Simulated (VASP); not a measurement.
LiMg3, 4 atoms in the cell. The typed cell holds 4 atoms: a = 3.146 Å, b = 3.146 Å, c = 10.122 Å, α = 90.00°, β = 90.00°, γ = 120.00°. 

```yaml
Program: VASP 6.6.1
Task: single point
Functional: LDA
Potentials_or_basis: VASP PAW LDA potentials, release 64 (Li_sv, Mg)
Cutoff: 520 eV
k_mesh: 9 × 9 × 3
Occupations: fermi-dirac, width 0.1 eV
Spin: no spin polarisation
Dipole_correction: no
Further_INCAR_settings: ALGO = Normal; EDIFF = 1e-06; NBANDS = 12
```

Potentials or basis: VASP PAW LDA potentials, release 64 (Li_sv, Mg).

Launch:

```bash
$ cat potpaw_LDA.64/Li_sv/POTCAR potpaw_LDA.64/Mg/POTCAR > POTCAR
$ mpirun -np 1 vasp_std > vasp.out
```

Hardware: 1 thread of Intel Xeon 8259CL (shared host).

Q: Estimate the wall time of this run.

A: Run time: 110 s on 1 thread of Intel Xeon 8259CL, on a shared host, peak memory 0.26 GiB. Counts: scf iterations 12, k points 122.
